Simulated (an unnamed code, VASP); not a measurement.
# Two plane-wave programs on MoS2

The input INCAR:

```
SYSTEM = MoS2
PREC = Accurate
ENCUT = 520
EDIFF = 1E-7
ISMEAR = 0
SIGMA = 0.05
LREAL = .False.
LASPH = .True.
NELM = 100
ALGO = Normal
ISIF = 2
LWAVE = .False.
LCHARG = .False.
GGA = PE
NBANDS = 35
```

File KPOINTS:

```
regular mesh
0
Gamma
  12 12 2
  0 0 0
```

File POSCAR:

```
MoS2
1.0
    3.1855822578      0.0000000000      0.0000000000
   -1.5927911289      2.7174132337      0.0000000000
    0.0000000000      0.0000000000     14.5104515858
Mo S
2 4
Direct
    0.3333333333      0.6666666667      0.2500000000
    0.6666666667      0.3333333333      0.7500000000
    0.3333333333      0.6666666667      0.6423151295
    0.6666666667      0.3333333333      0.1423151295
    0.3333333333      0.6666666667      0.8576848705
    0.6666666667      0.3333333333      0.3576848705
```

Input for the unnamed code:

```yaml
crystal:
  lattice:
    - [3.1855822578, 0.0, 0.0]
    - [-1.5927911289, 2.7174132337, 0.0]
    - [0.0, 0.0, 14.5104515858]
  atoms:
    - { symbol: Mo, position: [0.3333333333, 0.6666666667, 0.25] }
    - { symbol: Mo, position: [0.6666666667, 0.3333333333, 0.75] }
    - { symbol: S, position: [0.3333333333, 0.6666666667, 0.6423151295] }
    - { symbol: S, position: [0.6666666667, 0.3333333333, 0.1423151295] }
    - { symbol: S, position: [0.3333333333, 0.6666666667, 0.8576848705] }
    - { symbol: S, position: [0.6666666667, 0.3333333333, 0.3576848705] }
basis:
  ecutwfc: 420
kpoints:
  mp_grid: { grid: [12, 12, 2] }
hamiltonian:
  xc: pbe
scf:
  occupations: { method: gaussian, width: 0.05 }
output:
  forces: true
  stress: true
  eigenvalues: true
```

Change from the starting cell: strain -0.0150 x Voigt [0, 1, 0, 0, 0, 0], atoms carried along.

Alike in both runs: task single point; functional PBE; k mesh 12 × 12 × 2; occupations gaussian, width 0.05 eV; no spin polarisation.

|  | VASP | unnamed code |
| --- | --- | --- |
| version | VASP 6.6.1 | unnamed code |
| potentials or method | VASP PAW PBE potentials, release 64 (Mo_sv, S) | scalar-relativistic, plane waves, PAW |
| plane-wave cutoff (eV) | 520 | 420 |
| valence electrons in the cell | 52 | 52 |

|  | VASP | unnamed code | unnamed code less VASP |
| --- | --- | --- | --- |
| gap on the k mesh at the Fermi level (eV) | 1.55 | 1.54 | -0.014 |
| least direct gap on the mesh (eV) | 1.74 | 1.73 | -0.004 |
| pressure (GPa) | 1.7 | 1.8 | +0.12 |
| traceless stress, the component that is largest in VASP (GPa) | 1.49 | 1.47 | -0.020 |
| rms of the force components (eV/Å) | 0.076 | 0.081 | +0.0052 |

Atom by atom the forces differ by 0.006 eV/Å (rms over components).

Time and hardware:

|  | unnamed code | VASP |
| --- | --- | --- |
| wall time | 40 s | not given |
| run on | 1 thread | 1 core |
| processor | Intel Xeon at 2.5 GHz (Skylake/Cascade Lake) | AMD EPYC 7R13 (Zen 3) |
| launch command | `dft run input.yaml --threads 1 --pin off --max-ram 2560MiB --backend cpu --events-out ev --progress --plain --runs-dir out` | `mpirun -np 1 vasp_std > vasp.out` |

Each run was timed once on a shared host, so it is rough. A time includes anything else that the run computed. The unnamed code was a development build. These times show the scale of the cost.
